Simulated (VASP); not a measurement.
Set up this calculation in VASP 6.6.1, as the native input.

```yaml
Task: single point
Functional: PBE
Potentials_or_basis: VASP PAW PBE potentials, release 64 (Cd_sv_GW, O)
Cutoff: 700 eV
k_mesh: 6 × 6 × 6
Occupations: fermi-dirac, width 0.0012 eV
Spin: no spin polarisation
Dipole_correction: no
Further_INCAR_settings: ALGO = Normal; EDIFF = 1e-06; NBANDS = 20
```

The structure of CdO lies in POSCAR:

```
CdO
1.0
    0.0000000000      2.3609927699      2.3609927699
    2.3609927699      0.0000000000      2.3609927699
    2.3609927699      2.3609927699      0.0000000000
Cd O
1 1
Direct
    0.0000000000      0.0000000000      0.0000000000
    0.5000000000      0.5000000000      0.5000000000
```

These files were run (other wordings do the same):

INCAR

```
PREC = Accurate
ENCUT = 700
EDIFF = 1E-6
ISMEAR = -1
SIGMA = 0.0012
LREAL = F
LASPH = T
NELM = 120
ALGO = Normal
ISIF = 2
LWAVE = F
LCHARG = F
GGA = PE
NBANDS = 20
GGA_COMPAT = F
```

KPOINTS

```
Automatic mesh
0
Gamma
  6 6 6
```

Potentials or basis: VASP PAW PBE potentials, release 64 (Cd_sv_GW, O).

Command:

```bash
$ cat potpaw_PBE.64/Cd_sv_GW/POTCAR potpaw_PBE.64/O/POTCAR > POTCAR
$ mpirun -np 1 vasp_std > vasp.out
```

It gave:

```json
{"Pressure": "3.7 GPa", "Band gap on the k mesh": "zero (bands 13 and 14 overlap by 0.44 eV)"}
```

Caveat: the k points lie up to 0.38 Å⁻¹ apart; semilocal functionals underestimate gaps, and a narrow one can read as zero.

It took 15 s on 1 thread of AMD EPYC 7R13 Processor (Zen 3), on a shared host, peak memory 0.15 GiB.
